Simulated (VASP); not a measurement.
# Hf (P4/mmm) in VASP: electric field gradients with PBE

Aim: the electric field gradients of Hf with PBE.

All numbers are computed with VASP 6.6.1; they aren't measurements. Logs are shortened: lines on timing, memory, paths and dates and some standing lists are left out, and cuts for length are marked.

**1. The cell of the first run**

It takes space group P4/mmm (No. 123, tetragonal). Conventional cell: a = 2.964 Å, b = 2.964 Å, c = 2.920 Å, α = 90.00°, β = 90.00°, γ = 90.00°. Hf (site symmetry 4/mmm) has 6 Hf at 2.92 to 2.96 Å within 3.8 Å.

This isn't the form of Hf at room conditions, which is hcp.

**2. Electric field gradients, PBE (x and y stretched by +1.5 %, z held)**

INCAR reads:

```
PREC     = Accurate       # precision mode
ENCUT    = 400            # plane-wave cutoff, eV
EDIFF    = 1E-8           # SCF threshold, eV
ISMEAR   = -1             # smearing method
SIGMA    = 0.03           # smearing width, eV
LREAL    = False          # projectors in reciprocal space
LASPH    = True           # aspherical terms in the spheres
NELM     = 120            # most SCF steps
ALGO     = Normal         # electronic algorithm
ISIF     = 2              # what is computed and relaxed
LWAVE    = False          # write WAVECAR
LCHARG   = False          # write CHGCAR
GGA      = PE             # functional
LEFG     = True         
NBANDS   = 11             # bands
GGA_COMPAT= False
```

KPOINTS reads:

```
regular mesh
0
Gamma
  12 12 12
```

POSCAR reads:

```
Hf
1.0
    2.9642403458      0.0000000000      0.0000000000
    0.0000000000      2.9642403458      0.0000000000
    0.0000000000      0.0000000000      2.9204338382
Hf
1
Direct
    0.0000000000      0.0000000000      0.0000000000
```

Potentials or basis: VASP PAW PBE potentials, release 64 (Hf_pv).

Run with:

```bash
$ cat potpaw_PBE.64/Hf_pv/POTCAR > POTCAR
$ mpirun -np 1 vasp_std > vasp.out
```

OUTCAR:

```text
PREC = Accurate
   ENCUT = 400
   EDIFF = 1E-8
   ISMEAR = -1
   LREAL = False
   LASPH = True
   NELM = 120
   ISIF = 2
   GGA = PE

 ion  position               nearest neighbor table
   1  0.000  0.000  0.000-

  LATTYP: Found a simple tetragonal cell.
 ALAT       =     2.9642403458
 C/A-ratio  =     0.9852216749

  Lattice vectors:

 A1 = (   2.9642403458,   0.0000000000,   0.0000000000)
 A2 = (   0.0000000000,   2.9642403458,   0.0000000000)
 A3 = (   0.0000000000,   0.0000000000,   2.9204338382)

Analysis of symmetry for initial positions (statically):
=====================================================================
 Subroutine PRICEL returns:
 Original cell was already a primitive cell.

 Routine SETGRP: Setting up the symmetry group for a
 simple tetragonal supercell.

 Subroutine GETGRP returns: Found 16 space group operations
 (whereof 16 operations were pure point group operations)
 out of a pool of 16 trial point group operations.

The static configuration has the point symmetry D_4h.

Analysis of symmetry for dynamics (positions and initial velocities):
=====================================================================
 Subroutine PRICEL returns:
 Original cell was already a primitive cell.

 Routine SETGRP: Setting up the symmetry group for a
 simple tetragonal supercell.

 Subroutine GETGRP returns: Found 16 space group operations
 (whereof 16 operations were pure point group operations)
 out of a pool of 16 trial point group operations.

The dynamic configuration has the point symmetry D_4h.

 Subroutine INISYM returns: Found 16 space group operations
 (whereof 16 operations are pure point group operations),
 and found     1 'primitive' translations

----------------------------------------------------------------------------------------

                                     Primitive cell

  volume of cell :      25.6610

  direct lattice vectors                    reciprocal lattice vectors
     2.964240346  0.000000000  0.000000000     0.337354561  0.000000000  0.000000000
     0.000000000  2.964240346  0.000000000     0.000000000  0.337354561  0.000000000
     0.000000000  0.000000000  2.920433838     0.000000000  0.000000000  0.342414879

  length of vectors
     2.964240346  2.964240346  2.920433838     0.337354561  0.337354561  0.342414879

  position of ions in fractional coordinates (direct lattice)
     0.000000000  0.000000000  0.000000000

  ion indices of the primitive-cell ions
   primitive index   ion index
                 1           1

----------------------------------------------------------------------------------------

 KPOINTS: regular mesh

Automatic generation of k-mesh.
 Grid dimensions read from file:
 generate k-points for:   12   12   12

 Generating k-lattice:

  Cartesian coordinates                     Fractional coordinates (reciprocal lattice)
     0.028112880  0.000000000  0.000000000     0.083333333  0.000000000  0.000000000
     0.000000000  0.028112880  0.000000000     0.000000000  0.083333333  0.000000000
     0.000000000  0.000000000  0.028534573     0.000000000  0.000000000  0.083333333

  Length of vectors
     0.028112880  0.028112880  0.028534573

  Shift w.r.t. Gamma in fractional coordinates (k-lattice)
     0.000000000  0.000000000  0.000000000

 Subroutine IBZKPT returns following result:
 ===========================================

 Found    196 irreducible k-points:

 Following reciprocal coordinates:
            Coordinates               Weight
  0.000000  0.000000  0.000000      1.000000
  0.083333  0.000000  0.000000      4.000000
  0.166667  0.000000  0.000000      4.000000
  0.250000  0.000000  0.000000      4.000000
  0.333333  0.000000  0.000000      4.000000
  0.416667  0.000000  0.000000      4.000000
[... 16 lines left out ...]
  0.333333  0.333333  0.000000      4.000000
  0.416667  0.333333  0.000000      8.000000
 [... further k-points ...]
   k-points           NKPTS =    196   k-points in BZ     NKDIM =    196   number of bands    NBANDS=     11
   number of dos      NEDOS =    301   number of ions     NIONS =      1
   total plane-waves  NPLWV =   8000
   dimension x,y,z NGX =    20 NGY =   20 NGZ =   20
   dimension x,y,z NGXF=    40 NGYF=   40 NGZF=   40
   ions per type =               1
   NGX,Y,Z   is equivalent  to a cutoff of  11.22, 11.22, 11.39 a.u.
   NGXF,Y,Z  is equivalent  to a cutoff of  22.43, 22.43, 22.77 a.u.
 SYSTEM =  unknown system
   PREC   = accura    normal or accurate (medium, high low for compatibility)
   ISTART =      0    job   : 0-new  1-cont  2-samecut
   ICHARG =      2    charge: 1-file 2-atom 10-const
   ISPIN  =      1    spin polarized calculation?
   LNONCOLLINEAR =      F non collinear calculations
   LSORBIT =      F    spin-orbit coupling
   LASPH  =      T    aspherical Exc in radial PAW
   ENCUT  =  400.0 eV  29.40 Ry    5.42 a.u.   4.83  4.83  4.76*2*pi/ulx,y,z
   NELM   =    120;   NELMIN=  2; NELMDL= -5     # of ELM steps
   EDIFF  = 0.1E-07   stopping-criterion for ELM
   LREAL  =      F    real-space projection
   EDIFFG = 0.1E-06   stopping-criterion for IOM
   NSW    =      0    number of steps for IOM
   IBRION =     -1    ionic relax: 0-MD 1-quasi-New 2-CG
   NFREE  =      0    steps in history (QN), initial steepest desc. (CG)
   ISIF   =      2    stress and relaxation
   ISYM   =      2    0-nonsym 1-usesym 2-fastsym
   POTIM  = 0.5000    time-step for ionic-motion
   TEBEG  =    0.0;   TEEND  =   0.0 temperature during run
   PSTRESS=    0.0 pullay stress
   NELECT =      10.0000    total number of electrons
   NUPDOWN=      -1.0000    fix difference up-down
   EMIN   =  10.00;   EMAX   =-10.00  energy-range for DOS
   EFERMI =   0.00;   METHOD = LEGACY
   ISMEAR =    -1;   SIGMA  =   0.03  broadening in eV -4-tet -1-fermi 0-gaus
   EFERMI_NEDOS =   21; number of points for ismear=-14 and -15
   IALGO  =     38    algorithm
   IMIX   =      4    mixing-type and parameters
     AMIX     =   0.40;   BMIX     =  1.00
     AMIX_MAG =   1.60;   BMIX_MAG =  1.00
  volume/ion in A,a.u.               =      25.66       173.17
  Fermi-wavevector in a.u.,A,eV,Ry     =   1.195777  2.259690 19.454726  1.429882
  Thomas-Fermi vector in A             =   2.331734
   LORBIT       =      0    0 simple, 1 ext, 2 COOP (PROOUT), +10 PAW based schemes
   GGA     = PE    functional components
   LHFCALC =     F    Hartree Fock is set to
   AEXX    =    0.0000 exact exchange contribution
   IVDW    =     0    specifies the selected vdW correction
   LEPSILON=     F    determine dielectric tensor
   LRPA    =     F    only Hartree local field effects (RPA)
 non-spin polarized calculation
  energy-cutoff  :      400.00
  volume of cell :       25.66
 maximum number of plane-waves:       480
 NGX is ok and might be reduce to    20
   NGX =  9   NGY =  9   NGZ =  9

 number of electron      10.0000000 magnetization

 number of electron       9.9999996 magnetization

 Free energy of the ion-electron system (eV)
  ---------------------------------------------------
  ext. energy  EPLUGINS =         0.00000000
  ---------------------------------------------------
  free energy    TOTEN  =        -8.83760189 eV

  energy without entropy =       -8.83363674  energy(sigma->0) =       -8.83561932

 E-fermi :   3.6134     XC(G=0): -10.5797

 val. band max:        3.5871009714   @ k =   0.0833   0.0833   0.2500
 cond. band min:       3.6262161817   @ k =   0.3333   0.3333   0.5000
 fundamental gap:      0.0391152103
 Fermi energy:         3.6133831423

 k-point     1 :       0.0000    0.0000    0.0000
  band No.  band energies     occupation
      1     -26.5346      2.00000
      2     -26.5346      2.00000
      3     -26.4869      2.00000
      4      -2.7870      2.00000
      5       2.2348      2.00000
      6       2.2634      2.00000
      7       9.6983      0.00000
      8       9.8423      0.00000
      9       9.8423      0.00000
     10      15.9446      0.00000
     11      15.9446      0.00000

 k-point     2 :       0.0833    0.0000    0.0000
  band No.  band energies     occupation
      1     -26.5906      2.00000
      2     -26.5300      2.00000
      3     -26.4823      2.00000
      4      -2.6150      2.00000
      5       2.2893      2.00000
      6       2.4089      2.00000
      7       9.3609      0.00000
      8       9.5201      0.00000
      9       9.8635      0.00000
     10      15.0447      0.00000
     11      16.3723      0.00000
[... 295 lines left out ...]
 k-point    24 :       0.4167    0.3333    0.0000
  band No.  band energies     occupation
      1     -27.1965      2.00000
      2     -27.0444      2.00000
      3     -26.3739      2.00000
      4       1.3731      2.00000
      5       2.3724      2.00000
      6       5.8814      0.00000
      7       6.9492      0.00000
      8       7.3551      0.00000
      9       7.9111      0.00000
     10      12.4797      0.00000
     11      15.3245      0.00000

 [... further k-points ...]

------------------------ aborting loop because EDIFF is reached ----------------------------------------

  FORCE on cell =-STRESS in cart. coord.  units (eV):
  Direction    XX          YY          ZZ          XY          YZ          ZX
  --------------------------------------------------------------------------------------
  -------------------------------------------------------------------------------------
  Total       -0.5140061     -0.5140061     -0.1416423      0.0000000      0.0000000     -0.0000000
  in kB      -32.0925813    -32.0925813     -8.8436066      0.0000000      0.0000000     -0.0000000
  external PRESSURE =     -24.3429231 kB  Pullay stress =       0.0000000 kB

 VOLUME and BASIS-vectors are now :
 -----------------------------------------------------------------------------
  energy-cutoff  :      400.00
  volume of cell :       25.66
      direct lattice vectors                 reciprocal lattice vectors
     2.964240346  0.000000000  0.000000000     0.337354561  0.000000000  0.000000000
     0.000000000  2.964240346  0.000000000     0.000000000  0.337354561  0.000000000
     0.000000000  0.000000000  2.920433838     0.000000000  0.000000000  0.342414879

 POSITION                                       TOTAL-FORCE (eV/Angst)
 -----------------------------------------------------------------------------------
      0.00000      0.00000      0.00000         0.000000      0.000000      0.000000
 -----------------------------------------------------------------------------------
    total drift:                               -0.000000      0.000000      0.000000

  FREE ENERGIE OF THE ION-ELECTRON SYSTEM (eV)
  ---------------------------------------------------
  free  energy   TOTEN  =        -8.8376018924 eV

  energy  without entropy=       -8.8336367407  energy(sigma->0) =       -8.83561932

 Electric field gradients (V/A^2)
---------------------------------------------------------------------
 ion       V_xx      V_yy      V_zz      V_xy      V_xz      V_yz
---------------------------------------------------------------------
   1     -10.016   -10.016    20.031    -0.000    -0.000    -0.000
---------------------------------------------------------------------

 Electric field gradients after diagonalization (V/A^2)
 (convention: |V_zz| > |V_xx| > |V_yy|)
----------------------------------------------------------------------
 ion       V_xx      V_yy      V_zz     asymmetry (V_yy - V_xx)/ V_zz
----------------------------------------------------------------------
   1     -10.016   -10.016    20.031       0.000
----------------------------------------------------------------------

           NMR quadrupolar parameters

 Cq : quadrupolar parameter    Cq=e*Q*V_zz/h
 eta: asymmetry parameters     (V_yy - V_xx)/ V_zz
 Q  : nuclear electric quadrupole moment in mb (millibarn)
----------------------------------------------------------------------
 ion       Cq(MHz)       eta       Q (mb)
----------------------------------------------------------------------
   1       0.048       0.000       1.000
----------------------------------------------------------------------
```

Wall time 24 s (1 thread of Intel Xeon 8481C, shared host); peak memory 0.15 GiB.

Results:

```yaml
Free_energy: -8.8376 eV
Pressure: -2.4 GPa
Band_gap_on_the_k_mesh: zero (bands 5 and 6 overlap by 2.15 eV)
Largest_electric_field_gradient_by_atom: Hf +20.0 V/Å²
```

Stress tensor (GPa, compression positive):
```
-3.21  0.00  0.00
 0.00 -3.21  0.00
 0.00  0.00 -0.88
```

Electric field gradients, principal values (V/Å²):
```
atom    least   middle  greatest (by size)
1 Hf  -10.016  -10.016              20.031
```

Caveat: the cell differs from its parent crystal (x and y stretched by +1.5 %, z held); without QUAD_EFG the Cq values of the log hold for a quadrupole moment of 1 mb, not for the nuclei; spin-orbit coupling is left out, which moves the levels of the heavy elements.

The gap in the log of VASP goes by the Fermi energy; the results here count the filled bands.